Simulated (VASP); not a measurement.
# Al3CrN4 (Pm-3m) in VASP: notebook, part 2 of 2

VASP 6.6.1. The steps go on from the part before.

### Step 3. Single point, PBE, collinear spin, ferromagnetic start

This run uses another cell than the first one, of 12.46 Å³/atom.

File INCAR:

```
SYSTEM = Al3CrN4
PREC = Accurate
ENCUT = 600
EDIFF = 1E-6
ISMEAR = 0
SIGMA = 0.1
LREAL = .False.
LASPH = .True.
NELM = 200
ALGO = Normal
ISIF = 2
LWAVE = .False.
LCHARG = .False.
ISPIN = 2
MAGMOM = 0 0 0 3 0 0 0 0
LORBIT = 11
LMAXMIX = 4
GGA = PE
NBANDS = 34
GGA_COMPAT = .False.
```

File KPOINTS:

```
regular mesh
0
Gamma
  4 4 4
  0 0 0
```

File POSCAR:

```
Al3CrN4
1.0
    4.6364670700      0.0000000000      0.0000000000
    0.0000000000      4.6364670700      0.0000000000
    0.0000000000      0.0000000000      4.6364670700
Al Cr N
3 1 4
Direct
    0.5000000000      0.0000000000      0.5000000000
    0.0000000000      0.5000000000      0.5000000000
    0.5000000000      0.5000000000      0.0000000000
    0.0000000000      0.0000000000      0.0000000000
    0.5000000000      0.5000000000      0.5000000000
    0.0000000000      0.5000000000      0.0000000000
    0.5000000000      0.0000000000      0.0000000000
    0.0000000000      0.0000000000      0.5000000000
```

Potentials or basis: VASP PAW PBE potentials, release 64 (Al, Cr_pv, N).

Launch:

```
> cat potpaw_PBE.64/Al/POTCAR potpaw_PBE.64/Cr_pv/POTCAR potpaw_PBE.64/N/POTCAR > POTCAR
> mpirun -np 1 vasp_std > vasp.out
```

Wall time 3.1 min (1 thread of Oxide Virtual Turin-like, shared host); peak memory 0.28 GiB.

It converged, with:

| Quantity | Value |
| --- | --- |
| Free energy | -56.4343 eV |
| Pressure | -42.7 GPa |
| Band gap on the k mesh | 0.08 eV (least direct gap 0.38 eV) |
| Net moment | 3.00 μB per cell |
| Site moments | Al +0.01; Cr +2.91; N +0.01, -0.04 (each value once) μB |
| Valence electrons inside the program's atomic spheres | Al 0.56; Cr 10.30; N 3.56, 3.55 (each value once) |

Levels at points of the mesh, in eV from the valence-band top:
Spin up:
| k point | band 19 | band 20 | band 21 | band 22 | band 23 | band 24 | band 25 | band 26 |
| --- | --- | --- | --- | --- | --- | --- | --- | --- |
| (0.00, 0.00, 0.00) | -1.47 | -0.30 | -0.30 | -0.30 | 0.08 | 0.08 | 0.53 | 0.89 |
| (0.50, 0.00, 0.00) | -1.04 | -1.04 | -0.33 | -0.33 | 0.09 | 1.31 | 3.36 | 3.63 |
| (0.50, 0.50, 0.00) | -0.98 | -0.61 | -0.47 | -0.47 | 0.55 | 3.11 | 5.24 | 5.28 |
| (0.50, 0.50, 0.50) | -0.98 | 0.00 | 0.00 | 0.00 | 3.14 | 3.14 | 3.43 | 3.87 |
Spin down:
| k point | band 17 | band 18 | band 19 | band 20 | band 21 | band 22 |
| --- | --- | --- | --- | --- | --- | --- |
| (0.00, 0.00, 0.00) | -0.37 | -0.37 | -0.37 | 0.53 | 0.90 | 0.90 |
| (0.50, 0.00, 0.00) | -1.58 | -1.13 | -1.13 | 1.62 | 1.88 | 2.50 |
| (0.50, 0.50, 0.00) | -1.02 | -0.95 | -0.95 | 2.23 | 2.52 | 2.52 |
| (0.50, 0.50, 0.50) | -0.96 | -0.96 | -0.96 | 2.76 | 2.76 | 2.76 |

Caveat: the cell stands under tension; a cell with one magnetic atom can't hold antiferromagnetic order, which such compounds often take.

### Step 4. Relaxation of cell and atoms, PBE, collinear spin, ferromagnetic start

This run uses another cell than the first one, of 12.46 Å³/atom.

File INCAR:

```
ALGO = Normal ; EDIFF = 1E-7
EDIFFG = -0.04 ; ENCUT = 600
GGA = PE ; GGA_COMPAT = False
IBRION = 2 ; ISIF = 3
ISMEAR = 0 ; ISPIN = 2
LASPH = True ; LCHARG = False
LMAXMIX = 4 ; LORBIT = 11
LREAL = False ; LWAVE = False
MAGMOM = 0 0 0 3 0 0 0 0 ; NELM = 200
NELMIN = 4 ; NSW = 90
PREC = Accurate ; SIGMA = 0.1
```

File KPOINTS:

```
k-points
0
Gamma
  4 4 4
```

POSCAR is that of step 3.

Launch:

```
> cat potpaw_PBE.64/Al/POTCAR potpaw_PBE.64/Cr_pv/POTCAR potpaw_PBE.64/N/POTCAR > POTCAR
> mpirun -np 1 vasp_std > vasp.out
```

It took 14 min on 1 thread of Oxide Virtual Turin-like, shared host; peak memory 0.29 GiB.

The run converged. Its results:

| Item | Value |
| --- | --- |
| Free energy | -61.3080 eV |
| Relaxed volume | 8.42 Å³/atom |
| Relaxed cell | a = 4.069 Å, b = 4.069 Å, c = 4.069 Å, α = 90.00°, β = 90.00°, γ = 90.00° |
| Space group after relaxing (to 0.1 Å) | Pm-3m (No. 221) |
| Energy gained by relaxing | 609.2 meV/atom |
| Ionic steps | 7 |
| Pressure after relaxing | 0.0 GPa |
| Net moment | 0.00 μB per cell |
| Valence electrons inside the program's atomic spheres | Al 0.70; Cr 10.97; N 3.81, 3.79 (each value once) |

Step by step:
```
step  energy change (eV)  largest force (eV/Å)  pressure (GPa)  volume (Å³)
   1              0.0000                0.0000          -42.65        99.67
   2             -3.8163                0.0000           45.97        59.08
   3             -4.8091                0.0000           -8.55        69.74
   4             -4.8723                0.0000           -1.36        67.73
   5             -4.8732                0.0000            0.84        67.17
   6             -4.8733                0.0000           -0.79        67.58
   7             -4.8737                0.0000            0.00        67.38
```

Final structure:
```cif
data_structure
_symmetry_space_group_name_H-M 'P 1'
_symmetry_Int_Tables_number 1
_cell_length_a 4.0692
_cell_length_b 4.0692
_cell_length_c 4.0692
_cell_angle_alpha 90.000
_cell_angle_beta 90.000
_cell_angle_gamma 90.000
_cell_volume 67.38
loop_
_atom_site_label
_atom_site_type_symbol
_atom_site_fract_x
_atom_site_fract_y
_atom_site_fract_z
_atom_site_occupancy
Al1 Al 0.50000 0.00000 0.50000 1
Al2 Al 0.00000 0.50000 0.50000 1
Al3 Al 0.50000 0.50000 0.00000 1
Cr1 Cr 0.00000 0.00000 0.00000 1
N1 N 0.50000 0.50000 0.50000 1
N2 N 0.00000 0.50000 0.00000 1
N3 N 0.50000 0.00000 0.00000 1
N4 N 0.00000 0.00000 0.50000 1
```

Levels at points of the mesh, in eV from the Fermi level:
Spin up:
```csv
k point,band 16,band 17,band 18,band 19,band 20,band 21,band 22,band 23,band 24,band 25
"(0.00, 0.00, 0.00)",-3.69,-1.59,-1.59,-1.59,-1.57,-1.57,-1.57,0.65,0.65,2.80
"(0.50, 0.00, 0.00)",-3.67,-3.67,-2.68,-2.68,-1.43,0.34,0.34,0.73,2.68,5.90
"(0.50, 0.50, 0.00)",-4.16,-2.90,-2.81,-2.81,0.31,0.31,0.53,1.55,4.79,6.65
"(0.50, 0.50, 0.50)",-3.22,-2.85,-2.85,-2.85,0.83,0.83,0.83,4.33,4.77,4.77
```
Spin down:
```csv
k point,band 16,band 17,band 18,band 19,band 20,band 21,band 22,band 23,band 24,band 25
"(0.00, 0.00, 0.00)",-3.69,-1.59,-1.59,-1.59,-1.57,-1.57,-1.57,0.65,0.65,2.80
"(0.50, 0.00, 0.00)",-3.67,-3.67,-2.68,-2.68,-1.43,0.34,0.34,0.73,2.68,5.82
"(0.50, 0.50, 0.00)",-4.16,-2.90,-2.81,-2.81,0.31,0.31,0.53,1.55,4.79,6.65
"(0.50, 0.50, 0.50)",-3.22,-2.85,-2.85,-2.85,0.83,0.83,0.83,4.33,4.77,4.77
```

Caveat: the volume moved by over 15 % at a fixed basis, so the end points are rough; the moments typed at the start vanished in this run. With open d or f shells a metallic result of PBE can be an artefact of self-interaction; +U or a hybrid may open a gap.

### Step 5. Single point, PBE, collinear spin, ferromagnetic start

File INCAR:

```
PREC = Accurate
ENCUT = 600
EDIFF = 1E-6
ISMEAR = 0
SIGMA = 0.01
LREAL = F
LASPH = T
NELM = 200
ALGO = Normal
ISIF = 2
LWAVE = F
LCHARG = F
ISPIN = 2
MAGMOM = 0 0 0 2.54 0 0 0 0
LORBIT = 11
LMAXMIX = 4
GGA = PE
NBANDS = 34
GGA_COMPAT = F
```

File KPOINTS:

```
Automatic mesh
0
Gamma
  10 10 10
```

Changes to POSCAR since step 4:

```diff
@@ -2,5 +2,5 @@
 1.0
-    4.6364670700      0.0000000000      0.0000000000
-    0.0000000000      4.6364670700      0.0000000000
-    0.0000000000      0.0000000000      4.6364670700
+    4.1052829395      0.0000000000      0.0000000000
+    0.0000000000      4.1052829395      0.0000000000
+    0.0000000000      0.0000000000      4.1052829395
 Al Cr N
```

Launch:

```
> cat potpaw_PBE.64/Al/POTCAR potpaw_PBE.64/Cr_pv/POTCAR potpaw_PBE.64/N/POTCAR > POTCAR
> mpirun -np 1 vasp_std > vasp.out
```

Run time: 9.2 min. Hardware: 1 thread of Oxide Virtual Turin-like, shared host; peak memory 0.36 GiB.

The run converged. Its results:

* Free energy: -62.0498 eV
* Pressure: -0.2 GPa
* Band gap on the k mesh: 0.18 eV (least direct gap 0.83 eV)
* Net moment: 3.00 μB per cell
* Site moments: Al +0.01; Cr +2.68; N +0.01, +0.02 (each value once) μB
* Valence electrons inside the program's atomic spheres: Al 0.69; Cr 10.89; N 3.82, 3.80 (each value once)

Levels at points of the mesh, in eV from the valence-band top:
Spin up:
| k point | band 20 | band 21 | band 22 | band 23 | band 24 | band 25 |
| --- | --- | --- | --- | --- | --- | --- |
| (0.00, 0.00, 0.00) | -1.32 | -1.32 | -1.32 | 0.30 | 0.31 | 2.79 |
| (0.50, 0.00, 0.00) | -2.28 | -0.47 | -0.47 | 0.36 | 2.33 | 5.40 |
| (0.50, 0.50, 0.00) | -0.57 | -0.57 | -0.46 | 1.19 | 4.54 | 5.40 |
| (0.50, 0.50, 0.50) | 0.00 | 0.00 | 0.00 | 4.41 | 4.57 | 4.57 |
Spin down:
```
           k point  band 17  band 18  band 19  band 20  band 21  band 22
(0.00, 0.00, 0.00)    -1.29    -1.29    -1.29     0.18     0.18     0.18
(0.50, 0.00, 0.00)    -3.15    -2.37    -2.37     0.42     1.86     2.19
(0.50, 0.50, 0.00)    -2.50    -2.40    -2.40     2.21     2.21     2.51
(0.50, 0.50, 0.50)    -2.45    -2.45    -2.45     2.74     2.74     2.74
```

Caveat: a cell with one magnetic atom can't hold antiferromagnetic order, which such compounds often take.

### Step 6. The runs side by side

```tsv
cell	k mesh	smearing	gap on the mesh (eV)	pressure (GPa)	moment (μB)
a = 4.105 Å, 8 atoms	4 × 4 × 4	gaussian 0.1 eV	0.16	-0.3	2.99
a = 4.636 Å, 8 atoms	4 × 4 × 4	gaussian 0.1 eV	0.08	-42.7	3.00
a = 4.105 Å, 8 atoms	10 × 10 × 10	gaussian 0.01 eV	0.18	-0.2	3.00
```

Alike in all rows: task single point; level PBE; potentials or basis VASP PAW PBE potentials, release 64 (Al, Cr_pv, N); spin collinear, ferromagnetic start; cutoff (eV) 600.

Caveats: a cell with one magnetic atom can't hold antiferromagnetic order, which such compounds often take; the cell stands under tension (at least some runs).

Absolute energies hang on the potentials; compare differences alone.
